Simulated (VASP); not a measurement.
Here is a VASP 6.6.1 calculation.

Contents of INCAR:

```
PREC     = Accurate       # precision mode
ENCUT    = 520            # plane-wave cutoff, eV
EDIFF    = 1E-7           # SCF threshold, eV
ISMEAR   = -1             # smearing method
SIGMA    = 0.0388         # smearing width, eV
LREAL    = Auto         
LASPH    = True           # aspherical terms in the spheres
NELM     = 80             # most SCF steps
ALGO     = Normal         # electronic algorithm
ISIF     = 2              # what is computed and relaxed
LWAVE    = False          # write WAVECAR
LCHARG   = True           # write CHGCAR
GGA      = PE             # functional
LELF     = True           # ELF
LVHAR    = True         
NBANDS   = 86             # bands
```

The input KPOINTS:

```
Automatic mesh
0
Gamma
  2 2 2
  0.5 0.5 0.5
```

Contents of POSCAR:

```
InP
1.0
    5.9648090000      0.0000000000      5.9648090000
    5.9648090000      5.9648090000      0.0000000000
    0.0000000000      5.9648090000      5.9648090000
In P
8 8
Direct
   -0.0020966304     -0.0021765995      0.0005022793
    0.0045555524      0.4996436600      0.0001842473
    0.4996409776     -0.0051344477      0.0010553565
    0.4965894130      0.5206206938     -0.0032217293
    0.0101113883     -0.0029726853      0.4961697013
   -0.0016847145      0.4978657322      0.5017870648
    0.4988836189     -0.0067404505      0.4975873494
    0.5059426044      0.4903865321      0.5087569443
    0.3588687416      0.3827095721      0.3720269165
    0.3735703859      0.8781474813      0.3845697322
    0.8766773588      0.3782459757      0.3759776717
    0.8741445870      0.8879981740      0.3668212176
    0.3874195301      0.3667761197      0.8710953695
    0.3647284431      0.8953548219      0.8650775742
    0.8750572734      0.3692204562      0.8818382114
    0.8861054059      0.8715624423      0.8649070741
```

Potentials or basis: VASP PAW PBE potentials, release 64 (In_d, P).

Run with:

```sh
$ cat potpaw_PBE.64/In_d/POTCAR potpaw_PBE.64/P/POTCAR > POTCAR
$ mpirun -np 1 vasp_std > vasp.out
```

What does it give for the pressure?

0.1 GPa.

Estimate the largest force.

1.526 eV/Å.

Predict the band gap on the k mesh.

1.36 eV.

Forces in eV/Å, atoms in the order of the input:
```
In  -0.086  0.046 -0.342
In   0.007 -0.368  0.123
In   0.286  0.072  0.425
In  -0.396 -0.425  0.033
In  -0.038  0.303 -0.534
In   0.034  0.803 -0.198
In   1.163  0.687  0.084
In  -0.024 -0.271 -0.862
P    0.661 -0.322  0.963
P   -0.381 -1.435 -0.352
P   -0.195 -0.391 -0.100
P   -0.617 -0.076  0.483
P   -0.127  0.884  0.192
P   -0.138 -0.245  0.572
P    0.317  0.263 -0.398
P   -0.467  0.475 -0.088
```

Caveat: the atoms stand as in a frame of molecular dynamics; spin-orbit coupling is left out, which moves the levels of the heavy elements; a shifted mesh leaves out Γ, where band edges can lie; forces of over 1 eV/Å act on the atoms, so gaps and moduli don't describe the material at rest. A k mesh can miss the band edges.

Cost: the PBE single point behind this (16 atoms in its input) took 21 min of wall time on one MPI rank of Intel Xeon Platinum 8488C (Sapphire Rapids). The host was shared, so the time is rough.
